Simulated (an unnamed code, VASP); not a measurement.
**One calculation of ZnS, two programs**

```xyz
4
Lattice="3.8110 0.0000 0.0000 -1.9055 3.3004 0.0000 0.0000 0.0000 6.2340" Properties=species:S:1:pos:R:3 pbc="T T T"
Zn   -0.2500    2.2003    0.0000
Zn    1.6555    1.1001    3.1170
S     0.0000    2.2003    2.4001
S     1.9055    1.1001    5.5171
```

Change from the starting cell: all Zn atoms moved -0.250 Å, as atom 1 along Cartesian [1 0 0].

Alike in both runs: task single point; functional r2SCAN; k mesh 6 × 6 × 4; occupations gaussian, width 0.05 eV; no spin polarisation.

```csv
,VASP,unnamed code
version,VASP 6.6.1,unnamed code
potentials or method,"VASP PAW PBE potentials, release 64 (Zn, S)","scalar-relativistic, plane waves, PAW"
plane-wave cutoff (eV),520,500
valence electrons in the cell,36,36
```

```tsv
	VASP	unnamed code	unnamed code less VASP
gap on the k mesh at the Fermi level (eV)	2.76	2.75	-0.009
least direct gap on the mesh (eV)	2.76	2.75	-0.009
pressure (GPa)	2.8	2.7	-0.12
traceless stress, the component that is largest in VASP (GPa)	4.29	4.23	-0.055
rms of the force components (eV/Å)	1.245	1.235	-0.0095
```

VASP's potentials were made for PBE, not for r2SCAN. Atom by atom the forces differ by 0.011 eV/Å (rms over components).

Time and hardware:

|  | VASP | unnamed code |
| --- | --- | --- |
| wall time | not given | 17 s |
| run on | 1 core | 1 thread |
| processor | Intel Xeon Platinum 8375C (Ice Lake) | Arm Neoverse V2 |
| launch command | `mpirun -np 1 vasp_std > vasp.out` | `dft run input.yaml --threads 1 --pin off --max-ram 2560MiB --backend cpu --events-out ev --progress --plain --runs-dir out` |

Each run was timed once on a host shared with other jobs, which can slow it. A time includes anything else that the run computed. The unnamed code was a development build. These times show the scale of the cost.
